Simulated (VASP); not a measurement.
Runs of VASP 6.6.1 on Ga. The structure is that of space group C2/c (No. 15), or close to it. The cells are those of the table. 

```csv
cell,gap on the mesh (eV),pressure (GPa),largest force (eV/Å)
"a = 3.714, b = 3.714, c = 4.565 Å, angles 100.3, 100.3, 135.6°, 2 atoms",none,(a),-
"a = 3.661, b = 3.661, c = 4.500 Å, angles 100.3, 100.3, 135.6°, 2 atoms",none,4.6,0.01
"a = 3.910, b = 3.910, c = 4.805 Å, angles 100.3, 100.3, 135.6°, 2 atoms",none,-3.3,0.01
"a = 3.608, b = 3.608, c = 4.434 Å, angles 100.3, 100.3, 135.6°, 2 atoms",none,7.9,0.01
```

Alike in all rows: task single point; level RPBE; potentials or basis VASP PAW PBE potentials, release 64 (Ga_d); no spin polarisation; k mesh 15 × 15 × 9; cutoff (eV) 520; smearing fermi-dirac 0.1 eV.

**Question.** Fill in the values left out.

**Answer.** (a) 2.2.

Caveats: the PAW data sets were made with another functional, which shifts forces and pressure a little; the cell stands under pressure (at least some runs); the cell stands under tension (at least some runs).

A k mesh can miss the band edges, and the runs leave out spin-orbit coupling on Ga.

A gap of «none» marks levels without a gap at the run's occupations.

Run times: 4 timed runs behind this (RPBE single point; inputs of 2 atoms) took 2.5 to 6.6 min of wall time each, on one MPI rank of Intel Xeon 6975P-C (Granite Rapids) or Intel Xeon Platinum 8259CL (Skylake/Cascade Lake). Launch command: `mpirun -np 1 vasp_std > vasp.out`. The hosts were shared with other jobs, which can slow a run.
